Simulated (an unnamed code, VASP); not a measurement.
## One calculation of TiAl3, two programs

```xyz
4
Lattice="-1.9053 1.9053 4.3934 1.9053 -1.9053 4.3934 1.9053 1.9053 -4.3934" Properties=species:S:1:pos:R:3 pbc="T T T"
Ti    0.0000    0.0000    0.0000
Al    0.0000    0.0000    4.3934
Al    0.0000    1.9053    2.1967
Al    1.9053    0.0000    2.1967
```

Alike in both runs: task single point; functional LDA; k mesh 16 × 16 × 16; occupations gaussian, width 0.15 eV; no spin polarisation.

|  | VASP | unnamed code |
| --- | --- | --- |
| version | VASP 6.6.1 | unnamed code |
| potentials or method | VASP PAW LDA potentials, release 64 (Ti_sv, Al) | scalar-relativistic, plane waves, PAW |
| plane-wave cutoff (eV) | 520 | 520 |
| valence electrons in the cell | 21 | 21 |

|  | VASP | unnamed code | unnamed code less VASP |
| --- | --- | --- | --- |
| gap on the k mesh at the Fermi level (eV) | none | none | - |
| pressure (GPa) | -5.1 | -5.3 | -0.14 |
| traceless stress, the component that is largest in VASP (GPa) | -2.99 | -2.98 | +0.007 |

The unnamed code warns that its potentials were made for another functional, while VASP's fit it. LDA's correlation is that of Perdew and Zunger in VASP and of Perdew and Wang (1992) in the unnamed code. A gap of «none» marks a metal or a gap that the smearing closes.

Time and hardware:

- unnamed code: 37 s of wall time on 2 threads of an Arm Neoverse N1, started by `dft run input.yaml --threads 2 --pin off --max-ram 4096MiB --backend cpu --events-out ev --progress --plain --runs-dir out`.

Each time is that of a single run on a host shared with other jobs, which can slow it. A time includes anything else that the run computed. The unnamed code was a development build.
